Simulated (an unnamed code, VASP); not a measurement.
## K in VASP and in the unnamed code

```xyz
2
Lattice="4.7624 0.0000 0.0000 -2.3812 4.1244 0.0000 0.0000 0.0000 7.8300" Properties=species:S:1:pos:R:3 pbc="T T T"
K     0.0000    2.7496    1.9575
K     2.3812    1.3748    5.8725
```

Alike in both runs: task relaxation of cell and atoms; functional PBE; dispersion D3(BJ); k mesh 12 × 12 × 6; occupations gaussian, width 0.1 eV; no spin polarisation.

|  | VASP | unnamed code |
| --- | --- | --- |
| version | VASP 6.6.1 | unnamed code |
| potentials or method | VASP PAW PBE potentials, release 64 (K_sv) | scalar-relativistic, plane waves, PAW |
| plane-wave cutoff (eV) | 600 | 420 |
| valence electrons in the cell | 18 | 18 |

|  | VASP | unnamed code | unnamed code less VASP |
| --- | --- | --- | --- |
| gap on the k mesh at the Fermi level, each at its own relaxed structure (eV) | none | none | - |
| relaxed volume (Å³/atom) | 69.26 | 69.24 | -0.020 |
| relaxed length of the cell vector where the two differ most in proportion (Å) | 7.544 | 7.534 | -0.0099 |

A gap of «none» marks a metal or a gap that the smearing closes.

Time and hardware:

- unnamed code: 32 s of wall time on 1 thread of an Intel Xeon Platinum 8375C (Ice Lake), started by `dft run input.yaml --threads 1 --pin off --max-ram 2560MiB --backend cpu --events-out ev --progress --plain --runs-dir out`.

Each run was timed once on a host shared with other jobs, which can slow it. The unnamed code's time covers its whole relaxation, of 5 steps. The unnamed code was a development build.
